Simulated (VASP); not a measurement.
Wanted: the native input for a VASP 6.6.1 run.

```yaml
Task: relaxation of cell and atoms
Functional: BLYP
Potentials_or_basis: VASP PAW PBE potentials, release 64 (Co)
Cutoff: 600 eV
k_mesh: 6 × 6 × 6
Occupations: fermi-dirac, width 0.1 eV
Spin: no spin polarisation
Dipole_correction: no
Further_INCAR_settings: ALGO = Normal; EDIFF = 1e-07; IBRION = 2; EDIFFG = -0.01; NSW = 80; ISIF = 3
```

The structure of Co lies in POSCAR:

```
Co
1.0
    4.4578576470      0.0000000000      0.0000000000
    0.0000000000      4.4578576470      0.0000000000
    0.0000000000      0.0000000000      4.4578576470
Co
8
Direct
    0.0000000000      0.0000000000      0.0000000000
    0.5000000000      0.5000000000      0.5000000000
    0.2500000000      0.0000000000      0.5000000000
    0.7500000000      0.0000000000      0.5000000000
    0.5000000000      0.2500000000      0.0000000000
    0.5000000000      0.7500000000      0.0000000000
    0.0000000000      0.5000000000      0.2500000000
    0.0000000000      0.5000000000      0.7500000000
```

The input as run:

INCAR

```
PREC = Accurate
ENCUT = 600
EDIFF = 1E-7
ISMEAR = -1
SIGMA = 0.1
LREAL = False
LASPH = True
NELM = 60
ALGO = Normal
ISIF = 3
LWAVE = False
LCHARG = False
GGA = B5
ALDAX = 1.0
AGGAX = 1.0
AGGAC = 1.0
ALDAC = 0.0
IBRION = 2
NSW = 80
EDIFFG = -0.01
```

KPOINTS

```
Automatic mesh
0
Gamma
  6 6 6
```

Potentials or basis: VASP PAW PBE potentials, release 64 (Co).

Command:

```bash
$ cat potpaw_PBE.64/Co/POTCAR > POTCAR
$ mpirun -np 1 vasp_std > vasp.out
```

It gave:

```yaml
Relaxed_volume: 11.10 Å³/atom
Relaxed_cell: a = 4.461 Å, b = 4.461 Å, c = 4.461 Å, α = 90.00°, β = 90.00°, γ = 90.00°
Space_group_after_relaxing_to_0.1_Å: Pm-3n (No. 223)
Energy_gained_by_relaxing: 0.0 meV/atom
Ionic_steps: 3
Pressure_after_relaxing: 0.0 GPa
Band_gap_on_the_k_mesh: zero (bands 36 and 37 overlap by 0.21 eV)
```

Caveat: the PAW data sets were made with another functional, which shifts forces and pressure a little; the run has no spin polarisation.

Wall time 4.5 min on 1 thread of Intel(R) Xeon(R) Platinum 8488C (Sapphire Rapids), on a shared host, peak memory 0.24 GiB.
